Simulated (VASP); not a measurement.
# CuO (P-1) in VASP: notebook

Aim: see how the results for CuO move with the level of theory and the settings. Levels: PBEsol, r2SCAN. Tasks: single point.

Everything below comes from runs of VASP 6.6.1. Logs are shortened: lines on timing, memory, paths and dates and some standing lists are left out, and cuts for length are marked.

**1. The cell of the first run**

The typed cell holds 4 atoms: a = 2.880 Å, b = 2.880 Å, c = 5.176 Å, α = 89.81°, β = 89.81°, γ = 89.22°.

**2. Single point, PBEsol**

Contents of INCAR:

```
PREC     = Accurate       # precision mode
ENCUT    = 1340           # plane-wave cutoff, eV
EDIFF    = 1E-6           # SCF threshold, eV
ISMEAR   = -1             # smearing method
SIGMA    = 0.05           # smearing width, eV
LREAL    = False          # projectors in reciprocal space
LASPH    = True           # aspherical terms in the spheres
NELM     = 120            # most SCF steps
ALGO     = Normal         # electronic algorithm
ISIF     = 2              # what is computed and relaxed
LWAVE    = False          # write WAVECAR
LCHARG   = True           # write CHGCAR
GGA      = PS             # functional
LELF     = True           # ELF
LVHAR    = True         
NBANDS   = 33             # bands
GGA_COMPAT= False
```

Contents of KPOINTS:

```
regular mesh
0
Gamma
  8 8 6
```

Contents of POSCAR:

```
CuO
1.0
    2.8795009639      0.0000000000      0.0000000000
    0.0390727580      2.8792794796      0.0000000000
    0.0174953863      0.0172449008      5.1763391994
Cu O
2 2
Direct
    0.0000000000      0.5000000000      0.0000000000
    0.5000000000      0.0000000000      0.5000000000
    0.9984239700      0.0016717800      0.7498871000
    0.0015760300      0.9983282200      0.2501129000
```

Potentials or basis: VASP PAW PBE potentials, release 64 (Cu_sv_GW, O_h).

The run is started by

```console
$ cat potpaw_PBE.64/Cu_sv_GW/POTCAR potpaw_PBE.64/O_h/POTCAR > POTCAR
$ mpirun -np 1 vasp_std > vasp.out
```

OUTCAR:

```text
PREC = Accurate
   ENCUT = 1340
   EDIFF = 1E-6
   ISMEAR = -1
   LREAL = False
   LASPH = True
   NELM = 120
   ISIF = 2
   GGA = PS

 ion  position               nearest neighbor table
   1  0.000  0.500  0.000-   3 1.94   4 1.94   3 1.94   4 1.94
   2  0.500  0.000  0.500-   3 1.94   4 1.94   4 1.94   3 1.94
   3  0.998  0.002  0.750-   2 1.94   2 1.94   1 1.94   1 1.94
   4  0.002  0.998  0.250-   2 1.94   2 1.94   1 1.94   1 1.94

  LATTYP: Found a base centered monoclinic cell.
 ALAT       =    11.1169163425
 B/A-ratio  =     0.3638182808
 C/A-ratio  =     0.4656324948
 COS(beta)  =    -0.9295148209

  Lattice vectors:

 A1 = (   2.8620055776,  -0.0172449008,  -5.1763391994)
 A2 = (   0.0215773717,   2.8620345788,  -5.1763391994)
 A3 = (   0.0174953863,   0.0172449008,   5.1763391994)

Analysis of symmetry for initial positions (statically):
=====================================================================
 Subroutine PRICEL returns:
 Original cell was already a primitive cell.

 Routine SETGRP: Setting up the symmetry group for a
 base centered monoclinic supercell.

 Subroutine GETGRP returns: Found  2 space group operations
 (whereof  2 operations were pure point group operations)
 out of a pool of  4 trial point group operations.

The static configuration has the point symmetry S_2 .

Analysis of symmetry for dynamics (positions and initial velocities):
=====================================================================
 Subroutine PRICEL returns:
 Original cell was already a primitive cell.

 Routine SETGRP: Setting up the symmetry group for a
 base centered monoclinic supercell.

 Subroutine GETGRP returns: Found  2 space group operations
 (whereof  2 operations were pure point group operations)
 out of a pool of  4 trial point group operations.

The dynamic configuration has the point symmetry S_2 .

 Subroutine INISYM returns: Found  2 space group operations
 (whereof  2 operations are pure point group operations),
 and found     1 'primitive' translations

----------------------------------------------------------------------------------------

                                     Primitive cell

  volume of cell :      42.9164

  direct lattice vectors                    reciprocal lattice vectors
     2.879500964  0.000000000  0.000000000     0.347282398 -0.004712735 -0.001158071
     0.039072758  2.879279480  0.000000000     0.000000000  0.347309112 -0.001157055
     0.017495386  0.017244901  5.176339199     0.000000000  0.000000000  0.193186722

  length of vectors
     2.879500964  2.879544582  5.176397491     0.347316304  0.347311040  0.193186722

  position of ions in fractional coordinates (direct lattice)
     1.000000000  0.500000000  0.000000000
     0.500000000  0.000000000  0.500000000
     0.998423970  0.001671780  0.749887100
     0.001576030  0.998328220  0.250112900

  ion indices of the primitive-cell ions
   primitive index   ion index
                 1           1
                 2           2
                 3           3
                 4           4

----------------------------------------------------------------------------------------

 KPOINTS: regular mesh

Automatic generation of k-mesh.
 Grid dimensions read from file:
 generate k-points for:    8    8    6

 Generating k-lattice:

  Cartesian coordinates                     Fractional coordinates (reciprocal lattice)
     0.043410300 -0.000589092 -0.000144759     0.125000000 -0.000000000  0.000000000
     0.000000000  0.043413639 -0.000144632     0.000000000  0.125000000  0.000000000
     0.000000000  0.000000000  0.032197787     0.000000000  0.000000000  0.166666667

  Length of vectors
     0.043414538  0.043413880  0.032197787

  Shift w.r.t. Gamma in fractional coordinates (k-lattice)
     0.000000000  0.000000000  0.000000000

 Subroutine IBZKPT returns following result:
 ===========================================

 Found    196 irreducible k-points:

 Following reciprocal coordinates:
            Coordinates               Weight
  0.000000  0.000000  0.000000      1.000000
  0.125000  0.000000  0.000000      2.000000
  0.000000 -0.125000  0.000000      2.000000
  0.250000  0.000000  0.000000      2.000000
  0.000000 -0.250000  0.000000      2.000000
  0.375000  0.000000  0.000000      2.000000
[... 16 lines left out ...]
  0.375000  0.250000  0.000000      2.000000
 -0.250000 -0.375000  0.000000      2.000000
 [... further k-points ...]
   k-points           NKPTS =    196   k-points in BZ     NKDIM =    196   number of bands    NBANDS=     33
   number of dos      NEDOS =    301   number of ions     NIONS =      4
   total plane-waves  NPLWV =  82944
   dimension x,y,z NGX =    36 NGY =   36 NGZ =   64
   dimension x,y,z NGXF=    72 NGYF=   72 NGZF=  128
   ions per type =               2   2
   NGX,Y,Z   is equivalent  to a cutoff of  20.78, 20.78, 20.55 a.u.
   NGXF,Y,Z  is equivalent  to a cutoff of  41.57, 41.57, 41.11 a.u.
 SYSTEM =  unknown system
   PREC   = accura    normal or accurate (medium, high low for compatibility)
   ISTART =      0    job   : 0-new  1-cont  2-samecut
   ICHARG =      2    charge: 1-file 2-atom 10-const
   ISPIN  =      1    spin polarized calculation?
   LNONCOLLINEAR =      F non collinear calculations
   LSORBIT =      F    spin-orbit coupling
   LASPH  =      T    aspherical Exc in radial PAW
   ENCUT  = 1340.0 eV  98.49 Ry    9.92 a.u.   8.59  8.59 15.45*2*pi/ulx,y,z
   NELM   =    120;   NELMIN=  2; NELMDL= -5     # of ELM steps
   EDIFF  = 0.1E-05   stopping-criterion for ELM
   LREAL  =      F    real-space projection
   EDIFFG = 0.1E-04   stopping-criterion for IOM
   NSW    =      0    number of steps for IOM
   IBRION =     -1    ionic relax: 0-MD 1-quasi-New 2-CG
   NFREE  =      0    steps in history (QN), initial steepest desc. (CG)
   ISIF   =      2    stress and relaxation
   ISYM   =      2    0-nonsym 1-usesym 2-fastsym
   POTIM  = 0.5000    time-step for ionic-motion
   TEBEG  =    0.0;   TEEND  =   0.0 temperature during run
   PSTRESS=    0.0 pullay stress
   NELECT =      50.0000    total number of electrons
   NUPDOWN=      -1.0000    fix difference up-down
   EMIN   =  10.00;   EMAX   =-10.00  energy-range for DOS
   EFERMI =   0.00;   METHOD = LEGACY
   ISMEAR =    -1;   SIGMA  =   0.05  broadening in eV -4-tet -1-fermi 0-gaus
   EFERMI_NEDOS =   21; number of points for ismear=-14 and -15
   IALGO  =     38    algorithm
   IMIX   =      4    mixing-type and parameters
     AMIX     =   0.40;   BMIX     =  1.00
     AMIX_MAG =   1.60;   BMIX_MAG =  1.00
  volume/ion in A,a.u.               =      10.73        72.40
  Fermi-wavevector in a.u.,A,eV,Ry     =   1.722623  3.255285 40.374336  2.967430
  Thomas-Fermi vector in A             =   2.798653
   LORBIT       =      0    0 simple, 1 ext, 2 COOP (PROOUT), +10 PAW based schemes
   GGA     = PS    functional components
   LHFCALC =     F    Hartree Fock is set to
   AEXX    =    0.0000 exact exchange contribution
   IVDW    =     0    specifies the selected vdW correction
   LEPSILON=     F    determine dielectric tensor
   LRPA    =     F    only Hartree local field effects (RPA)
 non-spin polarized calculation
  energy-cutoff  :     1340.00
  volume of cell :       42.92
 maximum number of plane-waves:      4813
 NGX is ok and might be reduce to    36

 number of electron      50.0000005 magnetization

 Free energy of the ion-electron system (eV)
  ---------------------------------------------------
  ext. energy  EPLUGINS =         0.00000000
  ---------------------------------------------------
  free energy    TOTEN  =       -21.68189834 eV

  energy without entropy =      -21.66552797  energy(sigma->0) =      -21.67371315

 E-fermi :   5.5016     XC(G=0): -12.1379

 val. band max:        5.4934032467   @ k =   0.1250   0.1250   0.3333
 cond. band min:       5.5048135586   @ k =  -0.1250   0.1250   0.3333
 fundamental gap:      0.0114103119
 Fermi energy:         5.5015975897

 k-point     1 :       0.0000    0.0000    0.0000
  band No.  band energies     occupation
      1    -107.0017      2.00000
      2    -106.9984      2.00000
      3     -64.6447      2.00000
      4     -64.6407      2.00000
      5     -64.6069      2.00000
      6     -64.5996      2.00000
[... 25 lines left out ...]
     32      20.1556      0.00000
     33      20.5169      0.00000

 k-point     2 :       0.1250    0.0000    0.0000
  band No.  band energies     occupation
      1    -107.0016      2.00000
      2    -106.9983      2.00000
      3     -64.6469      2.00000
      4     -64.6406      2.00000
      5     -64.6064      2.00000
      6     -64.5996      2.00000
[... 25 lines left out ...]
     32      20.4190      0.00000
     33      20.5458      0.00000

 k-point     3 :       0.0000   -0.1250    0.0000
  band No.  band energies     occupation
      1    -107.0016      2.00000
      2    -106.9982      2.00000
      3     -64.6445      2.00000
      4     -64.6429      2.00000
      5     -64.6065      2.00000
      6     -64.5995      2.00000
[... 25 lines left out ...]
     32      20.4885      0.00000
     33      20.5972      0.00000

 k-point     4 :       0.2500    0.0000    0.0000
  band No.  band energies     occupation
      1    -107.0013      2.00000
      2    -106.9980      2.00000
      3     -64.6523      2.00000
      4     -64.6402      2.00000
      5     -64.6053      2.00000
      6     -64.5998      2.00000
[... 25 lines left out ...]
     32      20.2157      0.00000
     33      20.9708      0.00000

 k-point     5 :       0.0000   -0.2500    0.0000
  band No.  band energies     occupation
      1    -107.0014      2.00000
      2    -106.9979      2.00000
      3     -64.6483      2.00000
      4     -64.6442      2.00000
      5     -64.6056      2.00000
      6     -64.5995      2.00000
[... 604 lines left out ...]
 k-point    22 :       0.2500    0.2500    0.0000
  band No.  band energies     occupation
      1    -107.0009      2.00000
      2    -106.9976      2.00000
      3     -64.6520      2.00000
      4     -64.6477      2.00000
      5     -64.6044      2.00000
      6     -64.5994      2.00000
[... 25 lines left out ...]
     32      17.4891      0.00000
     33      21.4627      0.00000

 k-point    23 :       0.3750    0.2500    0.0000
  band No.  band energies     occupation
      1    -107.0006      2.00000
      2    -106.9973      2.00000
      3     -64.6573      2.00000
      4     -64.6474      2.00000
      5     -64.6034      2.00000
      6     -64.5994      2.00000
[... 25 lines left out ...]
     32      17.9111      0.00000
     33      20.4657      0.00000

 k-point    24 :      -0.2500   -0.3750    0.0000
  band No.  band energies     occupation
      1    -107.0007      2.00000
      2    -106.9973      2.00000
      3     -64.6536      2.00000
      4     -64.6511      2.00000
      5     -64.6036      2.00000
      6     -64.5992      2.00000
[... 25 lines left out ...]
     32      17.9105      0.00000
     33      20.9748      0.00000

 [... further k-points ...]

------------------------ aborting loop because EDIFF is reached ----------------------------------------

  FORCE on cell =-STRESS in cart. coord.  units (eV):
  Direction    XX          YY          ZZ          XY          YZ          ZX
  --------------------------------------------------------------------------------------
  -------------------------------------------------------------------------------------
  Total       -0.1490461     -0.1702289     -1.1087311     -0.0244576      0.0000536     -0.0032258
  in kB       -5.5642597     -6.3550654    -41.3916777     -0.9130623      0.0020019     -0.1204264
  external PRESSURE =     -17.7703343 kB  Pullay stress =       0.0000000 kB

 VOLUME and BASIS-vectors are now :
 -----------------------------------------------------------------------------
  energy-cutoff  :     1340.00
  volume of cell :       42.92
      direct lattice vectors                 reciprocal lattice vectors
     2.879500964  0.000000000  0.000000000     0.347282398 -0.004712735 -0.001158071
     0.039072758  2.879279480  0.000000000     0.000000000  0.347309112 -0.001157055
     0.017495386  0.017244901  5.176339199     0.000000000  0.000000000  0.193186722

 POSITION                                       TOTAL-FORCE (eV/Angst)
 -----------------------------------------------------------------------------------
      0.01954      1.43964      0.00000         0.000000      0.000000      0.000000
      1.44850      0.00862      2.58817         0.000000      0.000000      0.000000
      2.88815      0.01775      3.88167         0.005835     -0.007435      0.011798
      0.04792      2.87878      1.29467        -0.005835      0.007435     -0.011798
 -----------------------------------------------------------------------------------
    total drift:                                0.000000     -0.000000      0.000000

  FREE ENERGIE OF THE ION-ELECTRON SYSTEM (eV)
  ---------------------------------------------------
  free  energy   TOTEN  =       -21.6818983385 eV

  energy  without entropy=      -21.6655279699  energy(sigma->0) =      -21.67371315
```

Wall time 12 min (1 thread of AMD EPYC 9R45 (Zen 5), shared host); peak memory 1.1 GiB.

Results:

```
Free energy            : -21.6819 eV
Pressure               : -1.8 GPa
Largest force          : 0.015 eV/Å
Band gap on the k mesh : zero (bands 25 and 26 overlap by 1.14 eV)
```

Forces in eV/Å, atoms in the order of the input:
```
Cu   0.000  0.000  0.000
Cu   0.000  0.000  0.000
O    0.006 -0.007  0.012
O   -0.006  0.007 -0.012
```

Stress tensor (GPa, compression positive):
```
-0.56 -0.09 -0.01
-0.09 -0.64  0.00
-0.01  0.00 -4.14
```

Levels at points of the mesh, in eV from the Fermi level:
```tsv
k point	band 22	band 23	band 24	band 25	band 26	band 27	band 28	band 29
(0.00, 0.00, 0.00)	-2.43	-2.34	-2.05	0.66	0.69	1.40	6.01	7.25
(0.50, 0.00, 0.00)	-1.96	-1.60	-1.53	0.21	0.44	3.34	5.95	6.46
(0.00, 0.50, 0.00)	-1.96	-1.60	-1.53	0.21	0.45	3.34	5.95	6.46
(0.50, 0.50, 0.00)	-2.36	-1.63	-1.19	-1.18	1.18	1.97	6.99	9.72
(0.00, 0.00, 0.50)	-2.38	-1.56	-1.56	0.08	0.08	3.48	3.49	11.43
(0.50, 0.00, 0.50)	-2.42	-2.05	-1.85	-0.12	0.68	4.10	5.88	8.19
(0.00, 0.50, 0.50)	-2.41	-2.05	-1.85	-0.12	0.68	4.10	5.87	8.19
(0.50, 0.50, 0.50)	-2.02	-1.41	-1.41	-0.48	-0.48	3.84	3.84	10.69
```

Caveat: the PAW data sets were made with another functional, which shifts forces and pressure a little; semilocal functionals often make such compounds metallic where correlation or magnetic order opens a gap, which also shifts bond lengths. With open d or f shells a metallic result of PBEsol can be an artefact of self-interaction; +U or a hybrid may open a gap.

**3. Single point, r2SCAN**

This run uses another cell than the first one, of 10.94 Å³/atom.

Contents of POSCAR:

```
CuO
1.0
    2.8985710625      0.0000000000      0.0000000000
    0.0393315255      2.8983481113      0.0000000000
    0.0176112532      0.0173591088      5.2106205905
Cu O
2 2
Direct
    0.0000000000      0.5000000000      0.0000000000
    0.5000000000      0.0000000000      0.5000000000
    0.9984239700      0.0016717800      0.7498871000
    0.0015760300      0.9983282200      0.2501129000
```

Contents of INCAR.step1:

```
PREC = Accurate
ENCUT = 520
ISMEAR = -1
SIGMA = 0.05
LREAL = F
LASPH = T
NELM = 60
NBANDS = 25
GGA = PE
ALGO = Normal
EDIFF = 1E-4
LWAVE = T
LCHARG = F
```

Contents of INCAR.step2:

```
PREC = Accurate
ENCUT = 520
EDIFF = 1E-7
ISMEAR = -1
SIGMA = 0.05
LREAL = F
LASPH = T
NELM = 60
ALGO = Normal
ISIF = 2
LWAVE = F
LCHARG = F
METAGGA = R2SCAN
LMIXTAU = T
NBANDS = 25
ISTART = 1
```

Contents of KPOINTS:

```
Automatic mesh
0
Gamma
  9 9 5
```

Potentials or basis: VASP PAW PBE potentials, release 64 (Cu, O).

The run is started by

```console
$ cat potpaw_PBE.64/Cu/POTCAR potpaw_PBE.64/O/POTCAR > POTCAR
$ cp INCAR.step1 INCAR
$ mpirun -np 1 vasp_std > vasp.out
$ cp INCAR.step2 INCAR
$ mpirun -np 1 vasp_std > vasp.out
```

Run time: 5.2 min. Hardware: 1 thread of Intel Xeon 6975P-C (Granite Rapids), shared host; peak memory 0.31 GiB.

Results (log left out):

```yaml
Free_energy: -36.4695 eV
Pressure: -3.0 GPa
Largest_force: 0.012 eV/Å
Band_gap_on_the_k_mesh: zero (bands 17 and 18 overlap by 0.92 eV)
```

Forces on the atoms (eV/Å):
```
Cu   0.000  0.000  0.000
Cu   0.000  0.000  0.000
O    0.004 -0.006  0.009
O   -0.004  0.006 -0.009
```

Stress tensor (GPa, compression positive):
```
-1.86 -0.06 -0.02
-0.06 -1.89  0.00
-0.02  0.00 -5.39
```

Levels at points of the mesh, in eV from the Fermi level:
```csv
k point,band 14,band 15,band 16,band 17,band 18,band 19,band 20,band 21
"(0.00, 0.00, 0.00)",-2.56,-2.48,-2.21,0.66,0.69,1.73,6.65,7.72
```

Caveat: the cell stands under tension; the PAW data sets were made with another functional, which shifts forces and pressure a little; semilocal functionals often make such compounds metallic where correlation or magnetic order opens a gap, which also shifts bond lengths. With open d or f shells a metallic result of r2SCAN can be an artefact of self-interaction; +U or a hybrid may open a gap.

(Continued in part 2 of 2.)

The gap in the log of VASP goes by the Fermi energy; the results here count the filled bands.